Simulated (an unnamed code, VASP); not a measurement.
# Si in VASP and in the unnamed code

```
Si
1.0
     5.05942    0.00000    0.00000
     0.00000    5.05942    0.00000
     0.00000    0.00000    6.60430
Si
8
Direct
  0.49985 0.76462 0.87502
  0.50015 0.76462 0.37502
  0.76462 0.50015 0.12498
  0.23538 0.49985 0.12498
  0.76462 0.49985 0.62498
  0.49985 0.23538 0.37502
  0.23538 0.50015 0.62498
  0.50015 0.23538 0.87502
```

Alike in both runs: functional PBE; k mesh 4 × 4 × 4; occupations gaussian, width 0.1 eV; no spin polarisation.

The unnamed code relaxed the structure, and its values are those at the end. VASP's run is a single point on that final structure, the one shown.

|  | VASP | unnamed code |
| --- | --- | --- |
| version | VASP 6.6.1 | unnamed code |
| potentials or method | VASP PAW PBE potentials, release 64 (Si) | scalar-relativistic, plane waves, PAW |
| plane-wave cutoff (eV) | 520 | 420 |
| valence electrons in the cell | 32 | 32 |

The unnamed code gave:

```
gap on the k mesh at the Fermi level (eV) : none
pressure (GPa)                            : 0.1
rms of the force components (eV/Å)        : 0.002
```

Q: Which values does VASP return?

A: gap on the k mesh at the Fermi level (eV): none; pressure (GPa): 0.0; rms of the force components (eV/Å): 0.003.

A gap of «none» marks a metal or a gap that the smearing closes.

How long it took:

- unnamed code: 32 s of wall time on 1 thread of an AMD EPYC 7R43 (Zen 3), started by `dft run input.yaml --threads 1 --pin off --max-ram 2560MiB --backend cpu --events-out ev --progress --plain --runs-dir out`.

Each time is that of a single run on a host shared with other jobs, which can slow it. The unnamed code's time covers its whole relaxation, of 8 steps. The unnamed code was a development build.
